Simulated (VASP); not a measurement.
A run of VASP 6.6.1 is set up as follows.

File INCAR:

```
SYSTEM = Bi2Se3
  ALGO = Normal
  EDIFF = 1E-7
  ENCUT = 520
  GGA = CA
  ISIF = 2
  ISMEAR = -1
  LASPH = .TRUE.
  LCHARG = .FALSE.
  LREAL = .FALSE.
  LWAVE = .FALSE.
  NBANDS = 32
  NELM = 80
  PREC = Accurate
  SIGMA = 0.05
```

The input KPOINTS:

```
k-points
0
G
  8 8 8
  0 0 0
```

Contents of POSCAR:

```
Bi2Se3
1.0
    2.0292126242      1.1715664548      9.3504759364
   -2.0292126242      1.1715664548      9.3504759364
    0.0000000000     -2.3431329097      9.3504759364
Bi Se
2 3
Direct
    0.5992000000      0.5992000000      0.5992000000
    0.4008000000      0.4008000000      0.4008000000
    0.7883000000      0.7883000000      0.7883000000
    0.2117000000      0.2117000000      0.2117000000
    0.0000000000      0.0000000000      0.0000000000
```

Potentials or basis: VASP PAW LDA potentials, release 64 (Bi_d, Se).

Run with:

```console
$ cat potpaw_LDA.64/Bi_d/POTCAR potpaw_LDA.64/Se/POTCAR > POTCAR
$ mpirun -np 1 vasp_std > vasp.out
```

Problem. What does it give for the pressure?

Solution. 2.7 GPa.

Problem. Estimate the largest force.

Solution. 0.532 eV/Å.

Problem. Estimate the band gap on the k mesh.

Solution. 0.04 eV.

Stress tensor (GPa, compression positive):
```
2.74 0.00 0.00
0.00 2.74 0.00
0.00 0.00 2.51
```

Caveat: spin-orbit coupling is left out, which moves the levels of the heavy elements. A k mesh can miss the band edges.

The LDA single point behind this (5 atoms in its input) took 13 min (wall time) on one MPI rank of AMD EPYC 9R45 (Zen 5). The host was shared with other jobs, which can slow a run.
